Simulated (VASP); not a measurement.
# Si4IO7 (a cell with a defect) in VASP: notebook

Aim: see how the results for Si4IO7 (a cell with a defect) move with the level of theory and the settings. Levels: r2SCAN, PBEsol. Tasks: single point.

Program: VASP 6.6.1. These are calculated values, not measurements. Logs are shortened: lines on timing, memory, paths and dates and some standing lists are left out, and cuts for length are marked.

### Step 1. The cell of the first run

The cell holds a defect, 12 atoms: a = 4.194 Å, b = 4.194 Å, c = 5.357 Å, α = 90.00°, β = 90.00°, γ = 90.00°.

### Step 2. Single point, r2SCAN

POSCAR

```
Si4IO7
1.0
    4.1943470000      0.0000000000      0.0000000000
    0.0000000000      4.1943470000      0.0000000000
    0.0000000000      0.0000000000      5.3570950000
Si O I
4 7 1
Direct
    0.0325390000      0.0209850000      0.0226120000
    0.0049170000      0.9794260000      0.5013140000
    0.4931250000      0.5670710000      0.2613030000
    0.5460430000      0.4672210000      0.7222480000
    0.3232750000      0.3353670000      0.0112820000
    0.7330670000      0.7193350000      0.9912760000
    0.6580870000      0.6875790000      0.5178700000
    0.1570190000      0.8473840000      0.2637600000
    0.1645850000      0.7904320000      0.7435760000
    0.7911070000      0.1404980000      0.2303680000
    0.7936420000      0.1740060000      0.7641410000
    0.3184210000      0.2828260000      0.4929170000
```

INCAR.step1

```
ALGO     = Normal         # electronic algorithm
EDIFF    = 1E-5           # SCF threshold, eV
ENCUT    = 580            # plane-wave cutoff, eV
GGA      = PE             # functional
GGA_COMPAT= False        
ISMEAR   = -1             # smearing method
LASPH    = True           # aspherical terms in the spheres
LCHARG   = False          # write CHGCAR
LREAL    = False          # projectors in reciprocal space
LWAVE    = True           # write WAVECAR
NBANDS   = 44             # bands
NELM     = 120            # most SCF steps
PREC     = Accurate       # precision mode
SIGMA    = 0.05           # smearing width, eV
```

INCAR.step2

```
ALGO     = Normal         # electronic algorithm
EDIFF    = 1E-6           # SCF threshold, eV
ENCUT    = 580            # plane-wave cutoff, eV
GGA_COMPAT= False        
ISIF     = 2              # what is computed and relaxed
ISMEAR   = -1             # smearing method
ISTART   = 1            
LASPH    = True           # aspherical terms in the spheres
LCHARG   = True           # write CHGCAR
LELF     = True           # ELF
LMIXTAU  = True         
LREAL    = False          # projectors in reciprocal space
LVHAR    = True         
LWAVE    = False          # write WAVECAR
METAGGA  = R2SCAN         # meta-GGA
NBANDS   = 44             # bands
NELM     = 120            # most SCF steps
PREC     = Accurate       # precision mode
SIGMA    = 0.05           # smearing width, eV
```

KPOINTS

```
Automatic mesh
0
Gamma
  2 2 2
  0.5 0.5 0.5
```

Potentials or basis: VASP PAW PBE potentials, release 64 (Si, O, I).

Started as:

```console
$ cat potpaw_PBE.64/Si/POTCAR potpaw_PBE.64/O/POTCAR potpaw_PBE.64/I/POTCAR > POTCAR
$ cp INCAR.step1 INCAR
$ mpirun -np 1 vasp_std > vasp.out
$ cp INCAR.step2 INCAR
$ mpirun -np 1 vasp_std > vasp.out
```

OUTCAR:

```text
EDIFF = 1E-6
   ENCUT = 580
   ISIF = 2
   ISMEAR = -1
   ISTART = 1
   LASPH = True
   LREAL = False
   METAGGA = R2SCAN
   NELM = 120
   PREC = Accurate

 ion  position               nearest neighbor table
   1  0.033  0.021  0.023-   8 1.57  10 1.59   6 1.79   5 1.80  11 1.83   9 1.86   2 2.57   2 2.80
                            12 3.00   3 3.00  12 3.27
   2  0.005  0.979  0.501-   8 1.53   9 1.66  12 1.83  10 1.84  11 1.85   7 1.90   1 2.57   1 2.80
                             3 2.97   3 3.04   4 3.05   4 3.12  12 3.15  12 3.20
   3  0.493  0.567  0.261-   7 1.62   5 1.80   8 1.84  12 1.87   6 1.87  10 2.19   4 2.51   4 2.93
                             2 2.97   1 3.00   2 3.04  12 3.33
   4  0.546  0.467  0.722-   7 1.51  11 1.63  12 1.74   5 1.89   6 1.95   9 2.10   3 2.51   3 2.93
                             2 3.05   2 3.12
   5  0.323  0.335  0.011-   1 1.80   3 1.80   4 1.89  12 2.59
   6  0.733  0.719  0.991-   1 1.79   3 1.87   4 1.95
   7  0.658  0.688  0.518-   4 1.51   3 1.62   2 1.90  12 2.22
   8  0.157  0.847  0.264-   2 1.53   1 1.57   3 1.84  12 2.30  12 2.75
   9  0.165  0.790  0.744-   2 1.66   1 1.86   4 2.10  12 2.55  12 2.60
  10  0.791  0.140  0.230-   1 1.59   2 1.84   3 2.19  12 2.50  12 2.69
  11  0.794  0.174  0.764-   4 1.63   1 1.83   2 1.85  12 2.51  12 2.68
  12  0.318  0.283  0.493-   4 1.74   2 1.83   3 1.87   7 2.22   8 2.30  10 2.50  11 2.51   9 2.55
                             5 2.59   9 2.60  11 2.68  10 2.69   8 2.75   1 3.00   2 3.15   2 3.20

  LATTYP: Found a simple tetragonal cell.
 ALAT       =     4.1943470000
 C/A-ratio  =     1.2772178840

  Lattice vectors:

 A1 = (   4.1943470000,   0.0000000000,   0.0000000000)
 A2 = (   0.0000000000,   4.1943470000,   0.0000000000)
 A3 = (   0.0000000000,   0.0000000000,   5.3570950000)

Analysis of symmetry for initial positions (statically):
=====================================================================
 Subroutine PRICEL returns:
 Original cell was already a primitive cell.

 Routine SETGRP: Setting up the symmetry group for a
 simple tetragonal supercell.

 Subroutine GETGRP returns: Found  1 space group operations
 (whereof  1 operations were pure point group operations)
 out of a pool of 16 trial point group operations.

The static configuration has the point symmetry C_1 .

Analysis of symmetry for dynamics (positions and initial velocities):
=====================================================================
 Subroutine PRICEL returns:
 Original cell was already a primitive cell.

 Routine SETGRP: Setting up the symmetry group for a
 simple tetragonal supercell.

 Subroutine GETGRP returns: Found  1 space group operations
 (whereof  1 operations were pure point group operations)
 out of a pool of 16 trial point group operations.

The dynamic configuration has the point symmetry C_1 .

 Subroutine INISYM returns: Found  1 space group operations
 (whereof  1 operations are pure point group operations),
 and found     1 'primitive' translations

----------------------------------------------------------------------------------------

                                     Primitive cell

  volume of cell :      94.2449

  direct lattice vectors                    reciprocal lattice vectors
     4.194347000  0.000000000  0.000000000     0.238416135  0.000000000  0.000000000
     0.000000000  4.194347000  0.000000000     0.000000000  0.238416135  0.000000000
     0.000000000  0.000000000  5.357095000     0.000000000  0.000000000  0.186668334

  length of vectors
     4.194347000  4.194347000  5.357095000     0.238416135  0.238416135  0.186668334

  position of ions in fractional coordinates (direct lattice)
     0.032539000  0.020985000  0.022612000
     0.004917000  0.979426000  0.501314000
     0.493125000  0.567071000  0.261303000
     0.546043000  0.467221000  0.722248000
     0.323275000  0.335367000  0.011282000
     0.733067000  0.719335000  0.991276000
     0.658087000  0.687579000  0.517870000
     0.157019000  0.847384000  0.263760000
     0.164585000  0.790432000  0.743576000
     0.791107000  0.140498000  0.230368000
     0.793642000  0.174006000  0.764141000
     0.318421000  0.282826000  0.492917000

  ion indices of the primitive-cell ions
   primitive index   ion index
                 1           1
                 2           2
                 3           3
                 4           4
                 5           5
                 6           6
                 7           7
                 8           8
                 9           9
                10          10
                11          11
                12          12

----------------------------------------------------------------------------------------

 KPOINTS: Automatic mesh

Automatic generation of k-mesh.
 Grid dimensions read from file:
 generate k-points for:    2    2    2

 Generating k-lattice:

  Cartesian coordinates                     Fractional coordinates (reciprocal lattice)
     0.119208067  0.000000000  0.000000000     0.500000000  0.000000000  0.000000000
     0.000000000  0.119208067  0.000000000     0.000000000  0.500000000  0.000000000
     0.000000000  0.000000000  0.093334167     0.000000000  0.000000000  0.500000000

  Length of vectors
     0.119208067  0.119208067  0.093334167

  Shift w.r.t. Gamma in fractional coordinates (k-lattice)
     0.500000000  0.500000000  0.500000000

 Subroutine IBZKPT returns following result:
 ===========================================

 Found      4 irreducible k-points:

 Following reciprocal coordinates:
            Coordinates               Weight
  0.250000  0.250000  0.250000      2.000000
 -0.250000  0.250000  0.250000      2.000000
 -0.250000 -0.250000  0.250000      2.000000
  0.250000 -0.250000  0.250000      2.000000
   k-points           NKPTS =      4   k-points in BZ     NKDIM =      4   number of bands    NBANDS=     44
   number of dos      NEDOS =    301   number of ions     NIONS =     12
   total plane-waves  NPLWV =  54432
   dimension x,y,z NGX =    36 NGY =   36 NGZ =   42
   dimension x,y,z NGXF=    72 NGYF=   72 NGZF=   84
   ions per type =               4   7   1
   NGX,Y,Z   is equivalent  to a cutoff of  14.27, 14.27, 13.03 a.u.
   NGXF,Y,Z  is equivalent  to a cutoff of  28.54, 28.54, 26.07 a.u.
 SYSTEM =  unknown system
   PREC   = accura    normal or accurate (medium, high low for compatibility)
   ISTART =      1    job   : 0-new  1-cont  2-samecut
   ICHARG =      0    charge: 1-file 2-atom 10-const
   ISPIN  =      1    spin polarized calculation?
   LNONCOLLINEAR =      F non collinear calculations
   LSORBIT =      F    spin-orbit coupling
   LASPH  =      T    aspherical Exc in radial PAW
   ENCUT  =  580.0 eV  42.63 Ry    6.53 a.u.   8.24  8.24 10.52*2*pi/ulx,y,z
   NELM   =    120;   NELMIN=  2; NELMDL=  0     # of ELM steps
   EDIFF  = 0.1E-05   stopping-criterion for ELM
   LREAL  =      F    real-space projection
   EDIFFG = 0.1E-04   stopping-criterion for IOM
   NSW    =      0    number of steps for IOM
   IBRION =     -1    ionic relax: 0-MD 1-quasi-New 2-CG
   NFREE  =      0    steps in history (QN), initial steepest desc. (CG)
   ISIF   =      2    stress and relaxation
   ISYM   =      2    0-nonsym 1-usesym 2-fastsym
   POTIM  = 0.5000    time-step for ionic-motion
   TEBEG  =    0.0;   TEEND  =   0.0 temperature during run
   PSTRESS=    0.0 pullay stress
   NELECT =      65.0000    total number of electrons
   NUPDOWN=      -1.0000    fix difference up-down
   EMIN   =  10.00;   EMAX   =-10.00  energy-range for DOS
   EFERMI =   0.00;   METHOD = LEGACY
   ISMEAR =    -1;   SIGMA  =   0.05  broadening in eV -4-tet -1-fermi 0-gaus
   EFERMI_NEDOS =   21; number of points for ismear=-14 and -15
   IALGO  =     38    algorithm
   IMIX   =      4    mixing-type and parameters
     AMIX     =   0.40;   BMIX     =  1.00
     AMIX_MAG =   1.60;   BMIX_MAG =  1.00
  volume/ion in A,a.u.               =       7.85        53.00
  Fermi-wavevector in a.u.,A,eV,Ry     =   1.446416  2.733330 28.465016  2.092120
  Thomas-Fermi vector in A             =   2.564487
   LORBIT       =      0    0 simple, 1 ext, 2 COOP (PROOUT), +10 PAW based schemes
   METAGGA = R2SCAN    functional components
   LHFCALC =     F    Hartree Fock is set to
   AEXX    =    0.0000 exact exchange contribution
   IVDW    =     0    specifies the selected vdW correction
   LEPSILON=     F    determine dielectric tensor
   LRPA    =     F    only Hartree local field effects (RPA)
 non-spin polarized calculation
  energy-cutoff  :      580.00
  volume of cell :       94.24
 maximum number of plane-waves:      2986
 NGX is ok and might be reduce to    36

 number of electron      65.0000002 magnetization

 Free energy of the ion-electron system (eV)
  ---------------------------------------------------
  ext. energy  EPLUGINS =         0.00000000
  ---------------------------------------------------
  free energy    TOTEN  =       -93.34525923 eV

  energy without entropy =      -93.29838387  energy(sigma->0) =      -93.32182155

 E-fermi :  17.0836     XC(G=0): -13.3911

 val. band max:       17.0814702720   @ k =  -0.2500  -0.2500   0.2500
 cond. band min:      17.0885545880   @ k =  -0.2500   0.2500   0.2500
 fundamental gap:      0.0070843159
 Fermi energy:        17.0835578292

 k-point     1 :       0.2500    0.2500    0.2500
  band No.  band energies     occupation
      1     -14.1902      2.00000
      2     -13.2835      2.00000
      3     -11.0127      2.00000
      4      -9.3658      2.00000
      5      -9.2109      2.00000
      6      -8.8851      2.00000
[... 36 lines left out ...]
     43      22.1580      0.00000
     44      22.9228      0.00000

 k-point     2 :      -0.2500    0.2500    0.2500
  band No.  band energies     occupation
      1     -14.2167      2.00000
      2     -13.2354      2.00000
      3     -10.9664      2.00000
      4      -9.6928      2.00000
      5      -9.2467      2.00000
      6      -8.4901      2.00000
[... 36 lines left out ...]
     43      22.3581      0.00000
     44      22.5262      0.00000

 k-point     3 :      -0.2500   -0.2500    0.2500
  band No.  band energies     occupation
      1     -14.1930      2.00000
      2     -13.2859      2.00000
      3     -10.9513      2.00000
      4      -9.4913      2.00000
      5      -9.2433      2.00000
      6      -8.8013      2.00000
[... 36 lines left out ...]
     43      22.1897      0.00000
     44      23.0585      0.00000

 k-point     4 :       0.2500   -0.2500    0.2500
  band No.  band energies     occupation
      1     -14.1901      2.00000
      2     -13.2942      2.00000
      3     -10.8743      2.00000
      4      -9.9025      2.00000
      5      -8.8782      2.00000
      6      -8.6028      2.00000
[... 36 lines left out ...]
     43      22.3917      0.00000
     44      22.6862      0.00000

------------------------ aborting loop because EDIFF is reached ----------------------------------------

  FORCE on cell =-STRESS in cart. coord.  units (eV):
  Direction    XX          YY          ZZ          XY          YZ          ZX
  --------------------------------------------------------------------------------------
  -------------------------------------------------------------------------------------
  Total       85.6158587     95.5514603     95.5888930     43.5855043      2.6491884     12.5414102
  in kB     1455.4816591   1624.3882868   1625.0246473    740.9597142     45.0365754    213.2057395
  external PRESSURE =    1568.2981977 kB  Pullay stress =       0.0000000 kB

 VOLUME and BASIS-vectors are now :
 -----------------------------------------------------------------------------
  energy-cutoff  :      580.00
  volume of cell :       94.24
      direct lattice vectors                 reciprocal lattice vectors
     4.194347000  0.000000000  0.000000000     0.238416135  0.000000000  0.000000000
     0.000000000  4.194347000  0.000000000     0.000000000  0.238416135  0.000000000
     0.000000000  0.000000000  5.357095000     0.000000000  0.000000000  0.186668334

 POSITION                                       TOTAL-FORCE (eV/Angst)
 -----------------------------------------------------------------------------------
      0.13648      0.08802      0.12113        -2.658419      0.469327     -8.187223
      0.02062      4.10805      2.68559       -21.787648    -13.448309      5.612771
      2.06834      2.37849      1.39982         8.735694     11.644503    -21.194377
      2.29029      1.95969      3.86915        16.384735     14.171399     34.849228
      1.35593      1.40665      0.06044        -1.797739     -1.159209     -1.058205
      3.07474      3.01714      5.31036        -3.095627     -3.429021      0.017312
      2.76025      2.88394      2.77428         7.285617      7.933053     -2.564477
      0.65859      3.55422      1.41299         7.567978     -9.767296     -3.332071
      0.69033      3.31535      3.98341         2.039529      0.192086      1.626047
      3.31818      0.58930      1.23410        -2.038864      4.479138      3.673370
      3.32881      0.72984      4.09358         2.099047      0.711166     -0.069052
      1.33557      1.18627      2.64060       -12.734301    -11.796840     -9.373322
 -----------------------------------------------------------------------------------
    total drift:                               -0.001240     -0.000797     -0.000716

  FREE ENERGIE OF THE ION-ELECTRON SYSTEM (eV)
  ---------------------------------------------------
  free  energy   TOTEN  =       -93.3452592284 eV

  energy  without entropy=      -93.2983838750  energy(sigma->0) =      -93.32182155
```

It took 2.1 min on 1 thread of Intel Xeon (Emerald Rapids), shared host; peak memory 0.24 GiB.

Results:

| Quantity | Value |
| --- | --- |
| Free energy | -93.3453 eV |
| Pressure | 156.8 GPa |
| Largest force | 41.034 eV/Å |
| Band gap on the k mesh | zero (an odd number of electrons rules out a gap without spin polarisation) |

Forces in eV/Å, atoms in the order of the input:
```
Si   -2.658   0.469  -8.187
Si  -21.788 -13.448   5.613
Si    8.736  11.645 -21.194
Si   16.385  14.171  34.849
O    -1.798  -1.159  -1.058
O    -3.096  -3.429   0.017
O     7.286   7.933  -2.564
O     7.568  -9.767  -3.332
O     2.040   0.192   1.626
O    -2.039   4.479   3.673
O     2.099   0.711  -0.069
I   -12.734 -11.797  -9.373
```

Stress tensor (GPa, compression positive):
```
145.55  74.10  21.32
 74.10 162.44   4.50
 21.32   4.50 162.50
```

Levels at points of the mesh, in eV from the Fermi level:
```tsv
k point	band 29	band 30	band 31	band 32	band 33	band 34	band 35	band 36
(0.25, 0.25, 0.25)	-7.79	-7.38	-6.84	-6.15	-0.14	0.71	1.16	1.48
```

Caveat: the k points lie up to 0.75 Å⁻¹ apart, too coarse for converged energies and pressures of a metal; atoms lie so close that the PAW spheres overlap strongly, which falsifies energies and pressures; the PAW data sets were made with another functional, which shifts forces and pressure a little; spin-orbit coupling is left out, which moves the levels of the heavy elements; an odd number of electrons without spin polarisation forces a metal; a magnetic or distorted state may lie lower.

### Step 3. Single point, PBEsol

INCAR

```
PREC = Accurate
ENCUT = 520
EDIFF = 1E-6
ISMEAR = -1
SIGMA = 0.05
LREAL = F
LASPH = T
NELM = 120
ALGO = Normal
ISIF = 2
LWAVE = F
LCHARG = T
GGA = PS
LELF = T
LVHAR = T
NBANDS = 44
NELECT = 64.0
GGA_COMPAT = F
```

KPOINTS is that of step 2.

POSCAR is that of step 2.

Potentials or basis: VASP PAW PBE potentials, release 64 (Si, O, I).

Started as:

```console
$ cat potpaw_PBE.64/Si/POTCAR potpaw_PBE.64/O/POTCAR potpaw_PBE.64/I/POTCAR > POTCAR
$ mpirun -np 1 vasp_std > vasp.out
```

It took 26 s on 1 thread of Intel Xeon (Emerald Rapids), shared host; peak memory 0.2 GiB.

It converged, with:

| Quantity | Value |
| --- | --- |
| Free energy | -70.3216 eV |
| Largest force | 41.857 eV/Å |

Forces in eV/Å, atoms in the order of the input:
```
Si   -1.963   0.416  -8.771
Si  -21.744 -13.236   5.953
Si    8.388  11.036 -21.505
Si   15.975  14.629  35.816
O    -1.190  -0.636  -0.849
O    -3.584  -3.618   1.335
O     7.130   7.662  -4.474
O     8.327 -10.015  -3.059
O     2.070   0.262   1.628
O    -2.888   5.438   4.640
O     2.417   0.096  -0.996
I   -12.937 -12.036  -9.719
```

Levels at points of the mesh, in eV from the Fermi level:
| k point | band 30 | band 31 | band 32 | band 33 | band 34 | band 35 |
| --- | --- | --- | --- | --- | --- | --- |
| (0.25, 0.25, 0.25) | -2.47 | -1.91 | -1.31 | 3.89 | 4.76 | 5.24 |

Caveat: the k points lie up to 0.75 Å⁻¹ apart; the cell carries a net charge on a neutralising background, which shifts energy and pressure; the cell is charged against a uniform background, so pressure and absolute levels hang on convention; atoms lie so close that the PAW spheres overlap strongly, which falsifies energies and pressures; the PAW data sets were made with another functional, which shifts forces and pressure a little; spin-orbit coupling is left out, which moves the levels of the heavy elements.

[end of part 1 of 2]
